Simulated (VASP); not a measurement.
A run of VASP 6.6.1 is set up as follows.

INCAR

```
SYSTEM = MgZn3O4
  PREC = Accurate
  ENCUT = 600
  EDIFF = 1E-6
  ISMEAR = 0
  SIGMA = 0.1
  LREAL = .False.
  LASPH = .True.
  NELM = 120
  ALGO = Normal
  ISIF = 2
  LWAVE = .False.
  LCHARG = .False.
  NBANDS = 41
  GGA_COMPAT = .False.
```

KPOINTS

```
regular mesh
0
Gamma
  6 6 6
  0 0 0
```

The input POSCAR:

```
MgZn3O4
1.0
   -3.2575000000      0.0000000000      0.0000000000
    0.0000000000      5.6421555057      0.0000000000
    1.6287500000     -2.8210777528     -5.1787500000
Mg Zn O
1 3 4
Direct
    0.0000000000      0.3333333300      0.0000000000
    0.5000000000      0.8333333300      0.0000000000
    0.7500000000      0.4166666700      0.5000000000
    0.2500000000      0.9166666700      0.5000000000
    0.8090000000      0.1423333300      0.6180000000
    0.3090000000      0.6423333300      0.6180000000
    0.5590000000      0.2256666700      0.1180000000
    0.0590000000      0.7256666700      0.1180000000
```

Potentials or basis: VASP PAW LDA potentials, release 64 (Mg, Zn, O).

Run with:

```sh
$ cat potpaw_LDA.64/Mg/POTCAR potpaw_LDA.64/Zn/POTCAR potpaw_LDA.64/O/POTCAR > POTCAR
$ mpirun -np 1 vasp_std > vasp.out
```

Question: Estimate the band gap on the k mesh.

Answer: 1.27 eV.

Question: Predict the largest force.

Answer: 0.226 eV/Å.

Question: What does it give for the pressure?

Answer: -6.2 GPa.

Stress tensor (GPa, compression positive):
```
-6.48  0.00  0.00
 0.00 -6.92 -0.01
 0.00 -0.01 -5.21
```

Caveat: the cell stands under tension.

The LDA single point behind this (8 atoms in its input) needed 10 min of wall time on one MPI rank of virtual AMD Turin. The host was shared with other jobs.
